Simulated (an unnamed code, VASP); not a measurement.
# MgSe: VASP beside the unnamed code

Contents of INCAR:

```
PREC = Accurate
ENCUT = 600
EDIFF = 1E-6
ISMEAR = -1
SIGMA = 0.01
LREAL = F
LASPH = T
NELM = 120
ALGO = Normal
ISIF = 2
LWAVE = F
LCHARG = F
GGA = PE
NBANDS = 16
GGA_COMPAT = F
```

KPOINTS

```
Automatic mesh
0
Gamma
  7 7 4
```

File POSCAR:

```
MgSe
1.0
    4.3058965576      0.0000000000      0.0000000000
   -2.1529482788      3.7290158050      0.0000000000
    0.0000000000      0.0000000000      6.8167178300
Mg Se
2 2
Direct
    0.6666666667      0.3333333333      0.4983122400
    0.3333333333      0.6666666667      0.9983122400
    0.6666666667      0.3333333333      0.8766877600
    0.3333333333      0.6666666667      0.3766877600
```

Input for the unnamed code:

```yaml
crystal:
  lattice:
    - [4.3058965576, 0.0, 0.0]
    - [-2.1529482788, 3.729015805, 0.0]
    - [0.0, 0.0, 6.81671783]
  atoms:
    - { symbol: Mg, position: [0.6666666667, 0.3333333333, 0.49831224] }
    - { symbol: Mg, position: [0.3333333333, 0.6666666667, 0.99831224] }
    - { symbol: Se, position: [0.6666666667, 0.3333333333, 0.87668776] }
    - { symbol: Se, position: [0.3333333333, 0.6666666667, 0.37668776] }
kpoints:
  mp_grid: { grid: [7, 7, 4] }
  band_path:
    path:
      - [0.0, 0.0, 0.0]
      - [0.5, 0.0, 0.0]
      - [0.3333333333, 0.3333333333, 0.0]
      - [0.0, 0.0, 0.0]
      - [0.0, 0.0, 0.5]
      - [0.5, 0.0, 0.5]
      - [0.3333333333, 0.3333333333, 0.5]
      - [0.0, 0.0, 0.5]
      - [0.5, 0.0, 0.5]
    npoints: 5
scf:
  occupations: { method: fermi_dirac, width: 0.01 }
hamiltonian:
  xc: pbe
  pseudopotentials: { kind: all_electron, lapw: { basis_error: 0.0005 } }
output:
  forces: true
  stress: true
  eigenvalues: true
```

Change from the starting cell: equal xx and yy strain of +2 %.

Alike in both runs: task single point; functional PBE; k mesh 7 × 7 × 4; occupations fermi-dirac, width 0.01 eV; no spin polarisation.

|  | VASP | unnamed code |
| --- | --- | --- |
| version | VASP 6.6.1 | unnamed code |
| potentials or method | VASP PAW PBE potentials, release 64 (Mg, Se), cutoff 600 eV | all-electron LAPW, scalar-relativistic |

```tsv
	VASP	unnamed code	unnamed code less VASP
gap on the k mesh at the Fermi level (eV)	2.46	2.46	+0.004
pressure (GPa)	-0.7	-0.7	+0.05
traceless stress, the component that is largest in VASP (GPa)	1.01	1.00	-0.010
rms of the force components (eV/Å)	0.074	0.074	+0.0002
```

Atom by atom the forces differ by 0.000 eV/Å (rms over components). The unnamed code ran all-electron here, and VASP with PAW potentials.

How long it took:

- unnamed code: 67 s of wall time on 1 thread of an Arm Neoverse V1, started by `dft run input.yaml --threads 1 --pin off --max-ram 6144MiB --backend cpu --events-out ev --progress --plain --runs-dir out`.

Each time is that of a single run on a host shared with other jobs, which can slow it. A time includes anything else that the run computed. The unnamed code was a development build.
